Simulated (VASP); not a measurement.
Here is a VASP 6.6.1 calculation.

INCAR

```
SYSTEM = MgZn15O15
PREC = Accurate ; ENCUT = 520
EDIFF = 1E-6 ; ISMEAR = -1
SIGMA = 0.01 ; LREAL = Auto
LASPH = .TRUE. ; NELM = 120
ALGO = Normal ; ISIF = 2
LWAVE = .FALSE. ; LCHARG = .FALSE.
GGA = PE ; NBANDS = 157
GGA_COMPAT = .FALSE.
```

KPOINTS

```
regular mesh
0
G
  1 1 1
  0 0 0
```

The input POSCAR:

```
MgZn15O15
1.0
    6.5598299812     -0.0000000007      0.0000000000
   -3.2799149912      5.6809794093      0.0000000000
    0.0000000000      0.0000000000     10.5880969600
Zn O Mg
15 15 1
Direct
    0.3239900412      0.1611302461      0.2619369961
    0.1673368193      0.3323295619      0.0026756254
    0.3381588881      0.1682406309      0.7515421860
    0.1765762624      0.3228527061      0.4940707568
    0.3323890762      0.6653366115      0.2509036748
    0.1673245938      0.8333229894      0.0026766695
    0.3305530498      0.6644315541      0.7479189131
    0.1765308732      0.8520121064      0.4940602360
    0.8290768534      0.1601877005      0.2502775290
    0.6642162707      0.3312762930      0.0059742352
    0.8378589556      0.1691026701      0.7524180302
    0.8290374499      0.6671485730      0.2502684402
    0.6639287297      0.8311349865     -0.0026124193
    0.8378701123      0.6671222329      0.7524118020
    0.6678539455      0.8330975316      0.5050618342
    0.1651848422      0.3289400836      0.1914940754
    0.3337010301      0.1660035011      0.9384861607
    0.1698855662      0.3302800709      0.6816463694
    0.3314847579      0.6649013567      0.4397548716
    0.1651555176      0.8345116003      0.1915064350
    0.3287512545      0.6635450063      0.9360297718
    0.1698727579      0.8379240852      0.6816279133
    0.8353776374      0.1641696923      0.4392782831
    0.6553085613      0.3267865576      0.1972747271
    0.8335689388      0.1684504882      0.9402284248
    0.6699940238      0.3341742215      0.6854196985
    0.8353267188      0.6694948269      0.4392632212
    0.6626582453      0.8304813736      0.1855074608
    0.8335532451      0.6634475133      0.9402255933
    0.6681195341      0.8332455414      0.6922510235
    0.6913638909      0.3448358256      0.5015370777
```

Potentials or basis: VASP PAW PBE potentials, release 64 (Zn, O, Mg).

Run with:

```sh
$ cat potpaw_PBE.64/Zn/POTCAR potpaw_PBE.64/O/POTCAR potpaw_PBE.64/Mg/POTCAR > POTCAR
$ mpirun -np 1 vasp_gam > vasp.out
```

(1) What does it give for the band gap on the k mesh?

(2) What does it give for the pressure?

(3) Estimate the largest force.

Results:

(1) 1.73 eV.

(2) 0.8 GPa.

(3) 0.066 eV/Å.

Caveat: the k points lie up to 1.11 Å⁻¹ apart, too coarse for converged energies, forces and pressures.

Run time: the PBE single point behind this (31 atoms in its input) took 2.5 min on one MPI rank of Intel Xeon (Emerald Rapids). The host was shared with other jobs.
